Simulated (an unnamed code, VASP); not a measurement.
## Two plane-wave programs on ZrB

Contents of INCAR:

```
SYSTEM = ZrB
PREC = Accurate
ENCUT = 600
EDIFF = 1E-7
ISMEAR = -1
SIGMA = 0.15
LREAL = .False.
LASPH = .True.
NELM = 100
ALGO = Normal
ISIF = 3
LWAVE = .False.
LCHARG = .False.
GGA = PE
IBRION = 2
NSW = 80
EDIFFG = -0.001
```

KPOINTS

```
regular mesh
0
Gamma
  14 14 14
  0 0 0
```

File POSCAR:

```
ZrB
1.0
    0.0000000000      2.4520505293      2.4520505293
    2.4520505293      0.0000000000      2.4520505293
    2.4520505293      2.4520505293      0.0000000000
Zr B
1 1
Direct
    0.0000000000      0.0000000000      0.0000000000
    0.5000000000      0.5000000000      0.5000000000
```

Input for the unnamed code:

```yaml
crystal:
  lattice:
    - [0.0, 2.4520505296, 2.4520505296]
    - [2.4520505296, 0.0, 2.4520505296]
    - [2.4520505296, 2.4520505296, 0.0]
  atoms:
    - { symbol: Zr, position: [0.0, 0.0, 0.0] }
    - { symbol: B, position: [0.5, 0.5, 0.5] }
basis:
  ecutwfc: 420
kpoints:
  mp_grid: { grid: [14, 14, 14] }
hamiltonian:
  xc: pbe
scf:
  occupations: { method: fermi_dirac, width: 0.15 }
output:
  forces: true
  stress: true
  eigenvalues: true
  write_density: true
  write_potential: true
  elf: true
  volumetric_format: npy
relax:
  adjacent_minimum: "off"
  f_tol: 0.001
  max_steps: 60
  cell: { stress_tol: 0.01 }
```

Alike in both runs: task relaxation of cell and atoms; functional PBE; k mesh 14 × 14 × 14; occupations fermi-dirac, width 0.15 eV; no spin polarisation.

|  | VASP | unnamed code |
| --- | --- | --- |
| version | VASP 6.6.1 | unnamed code |
| potentials or method | VASP PAW PBE potentials, release 64 (Zr_sv, B), cutoff 600 eV | scalar-relativistic, plane waves, PAW |
| valence electrons in the cell | 15 | 15 |

The unnamed code gave:

* gap on the k mesh at the Fermi level, each at its own relaxed structure (eV): none
* relaxed volume (Å³/atom): 14.76
* relaxed cell length with the largest relative difference (Å): 3.469

Q: Estimate VASP's values.

A: gap on the k mesh at the Fermi level, each at its own relaxed structure (eV): none; relaxed volume (Å³/atom): 14.77; relaxed cell length with the largest relative difference (Å): 3.470.

A gap of «none» marks a metal or a gap that the smearing closes.

Run times:

|  | unnamed code | VASP |
| --- | --- | --- |
| wall time | 7.5 s | not given |
| run on | 1 thread | 1 core |
| processor | Arm Neoverse V2 | Intel Xeon 6975P-C |
| launch command | `dft run input.yaml --threads 1 --pin off --max-ram 3072MiB --backend cpu --events-out ev --progress --plain --runs-dir out` | `mpirun -np 1 vasp_std > vasp.out` |

Each time is that of a single run on a shared host, so it is rough. The unnamed code's time covers its whole relaxation, of 4 steps. The unnamed code was a development build. These times show the scale of the cost.
